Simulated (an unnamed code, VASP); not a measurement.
YbOs in VASP and in the unnamed code

File INCAR:

```
SYSTEM = YbOs
PREC = Accurate
ENCUT = 520
EDIFF = 1E-6
ISMEAR = 0
SIGMA = 0.05
LREAL = .FALSE.
LASPH = .TRUE.
NELM = 80
ALGO = Fast
ISIF = 2
LWAVE = .FALSE.
LCHARG = .FALSE.
GGA = PE
NBANDS = 23
```

The input KPOINTS:

```
regular mesh
0
G
  10 10 10
  0 0 0
```

Contents of POSCAR:

```
YbOs
1.0
    3.3545099948      0.0000000000      0.0000000000
    0.0000000000      3.3545099948      0.0000000000
    0.0000000000      0.0000000000      3.3545099948
Yb Os
1 1
Direct
    0.0000000000      0.0000000000      0.0000000000
    0.5000000000      0.5000000000      0.5238484906
```

Input for the unnamed code:

```yaml
crystal:
  lattice:
    - [3.3545099948, 0.0, 0.0]
    - [0.0, 3.3545099948, 0.0]
    - [0.0, 0.0, 3.3545099948]
  atoms:
    - { symbol: Yb, position: [0.0, 0.0, 0.0] }
    - { symbol: Os, position: [0.5, 0.5, 0.5238484906] }
basis:
  ecutwfc: 420
  ecutrho_ratio: 4
kpoints:
  mp_grid: { grid: [10, 10, 10] }
hamiltonian:
  xc: pbe
scf:
  occupations: { method: gaussian, width: 0.05 }
output:
  forces: true
  stress: true
  eigenvalues: true
  write_density: true
  write_potential: true
  elf: true
  volumetric_format: npy
```

Alike in both runs: task single point; functional PBE; k mesh 10 × 10 × 10; occupations gaussian, width 0.05 eV; no spin polarisation.

|  | VASP | unnamed code |
| --- | --- | --- |
| version | VASP 6.6.1 | unnamed code |
| potentials or method | VASP PAW PBE potentials, release 64 (Yb, Os) | scalar-relativistic, plane waves, PAW |
| plane-wave cutoff (eV) | 520 | 420 |
| valence electrons in the cell | 32 | 40 |

|  | VASP | unnamed code | unnamed code less VASP |
| --- | --- | --- | --- |
| gap on the k mesh at the Fermi level (eV) | none | none | - |
| pressure (GPa) | 0.6 | 0.2 | -0.30 |
| traceless stress, the component that is largest in VASP (GPa) | -0.18 | -0.18 | +0.003 |
| rms of the force components (eV/Å) | 0.321 | 0.315 | -0.0051 |

Atom by atom the forces differ by 0.005 eV/Å (rms over components). A gap of «none» marks a metal or a gap that the smearing closes. VASP's potentials hold 32 valence electrons a cell and the unnamed code's 40, so a difference there can come from the potentials and not from the codes.

Neither program's run includes spin-orbit coupling.

Run times:

|  | VASP | unnamed code |
| --- | --- | --- |
| wall time | not given | 9.4 s |
| run on | 1 core | 2 threads |
| processor | Intel Xeon Platinum 8488C (Sapphire Rapids) | Arm Neoverse V2 |
| launch command | `mpirun -np 1 vasp_std > vasp.out` | `dft run input.yaml --threads 2 --pin off --max-ram 2662MiB --backend cpu --events-out ev --progress --plain --runs-dir out` |

Each time is that of a single run on a shared host, so it is rough. A time includes anything else that the run computed. The unnamed code was a development build.
